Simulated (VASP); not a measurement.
A run of VASP 6.6.1:

The input INCAR:

```
SYSTEM = Be16B
  PREC = Accurate
  ENCUT = 520
  EDIFF = 1E-6
  ISMEAR = -1
  SIGMA = 0.1
  LREAL = Auto
  LASPH = .True.
  NELM = 80
  ALGO = Normal
  ISIF = 2
  LWAVE = .False.
  LCHARG = .False.
  GGA = PE
  IBRION = 2
  NSW = 80
  EDIFFG = -0.03
```

KPOINTS

```
regular mesh
0
Gamma
  4 4 3
  0 0 0
```

POSCAR

```
Be16B
1.0
   -2.2900000000     -3.9663960000      0.0000000000
    3.4350000000     -1.9831980000      0.0000000000
    0.0000000000      0.0000000000      7.1768600000
Be B
16 1
Direct
    0.7500000000      0.5000000000      0.0000000000
    0.5000000000      0.3333333000      0.2500000000
    0.7500000000      0.5000000000      0.5000000000
    0.5000000000      0.3333333000      0.7500000000
    0.5000000000      0.0000000000      0.0000000000
    0.2500000000      0.8333333000      0.2500000000
    0.5000000000      0.0000000000      0.5000000000
    0.2500000000      0.8333333000      0.7500000000
    0.2500000000      0.5000000000      0.0000000000
    0.0000000000      0.3333333000      0.2500000000
    0.2500000000      0.5000000000      0.5000000000
    0.0000000000      0.3333333000      0.7500000000
    0.0000000000      0.0000000000      0.0000000000
    0.7500000000      0.8333333000      0.2500000000
    0.0000000000      0.0000000000      0.5000000000
    0.7500000000      0.8333333000      0.7500000000
    0.0237686000      0.6625135000      0.1239086000
```

Potentials or basis: VASP PAW PBE potentials, release 64 (Be, B).

Run with:

```sh
$ cat potpaw_PBE.64/Be/POTCAR potpaw_PBE.64/B/POTCAR > POTCAR
$ mpirun -np 1 vasp_std > vasp.out
```

Hardware: 1 thread of Intel(R) Xeon(R) 6975P-C (Granite Rapids), on a shared host.

Task: Estimate the wall time of this run.

Result: Run time: 8.7 min on 1 thread of Intel(R) Xeon(R) 6975P-C (Granite Rapids), with other jobs on the host, peak memory 0.29 GiB. Counts: scf iterations 92, k points 26, ion steps 14.
